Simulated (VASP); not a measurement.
## LuMnCdF: single point with PBE

Crystal: LuMnCdF.

```
Lu Mn Cd F
1.0
     4.10719    0.00000    0.00000
     0.00000    4.10719    0.00000
     0.00000    0.00000    9.34008
Lu Mn Cd F
2 2 2 2
Direct
  0.25000 0.25000 0.33343
  0.75000 0.75000 0.66657
  0.25000 0.75000 0.00000
  0.75000 0.25000 0.00000
  0.75000 0.75000 0.14440
  0.25000 0.25000 0.85560
  0.25000 0.75000 0.50000
  0.75000 0.25000 0.50000
```

```
Program             : VASP 6.6.1
Task                : single point
Functional          : PBE
Potentials or basis : VASP PAW PBE potentials, release 64 (Lu, Mn_sv, Cd_sv_GW, F)
Cutoff              : 700 eV
k mesh              : 5 × 5 × 2
Occupations         : fermi-dirac, width 0.1 eV
Spin                : no spin polarisation
```

The pressure is -4.6 GPa. The largest force is 3.307 eV/Å and the band gap on the k mesh is zero (bands 67 and 68 overlap by 0.38 eV).

Forces on the atoms (eV/Å):
```
Lu   0.000  0.000 -0.804
Lu   0.000  0.000  0.804
Mn   0.000  0.000  0.000
Mn   0.000  0.000  0.000
Cd   0.000  0.000  3.307
Cd   0.000  0.000 -3.307
F    0.000  0.000  0.000
F    0.000  0.000  0.000
```

Stress tensor (GPa, compression positive):
```
-3.85  0.00  0.00
 0.00 -3.85  0.00
 0.00  0.00 -6.05
```

Levels at points of the mesh, in eV from the Fermi level:
| k point | band 65 | band 66 | band 67 | band 68 | band 69 | band 70 |
| --- | --- | --- | --- | --- | --- | --- |
| (0.00, 0.00, 0.00) | -0.11 | 0.04 | 0.04 | 0.50 | 0.55 | 1.04 |
| (0.00, 0.00, 0.50) | 0.04 | 0.04 | 0.14 | 0.44 | 0.45 | 0.82 |

Run time: 7.2 min on 1 thread of Intel(R) Xeon(R) Platinum 8375C CPU @ 2.90GHz (Ice Lake), with other jobs on the host, peak memory 0.47 GiB.

Caveat: the cell stands under tension; spin-orbit coupling is left out, which moves the levels of the heavy elements; the run has no spin polarisation; forces of over 1 eV/Å act on the atoms, so gaps and moduli don't describe the material at rest. Spin polarisation is off, so any magnetic state and its effect on volume and gap are missing.
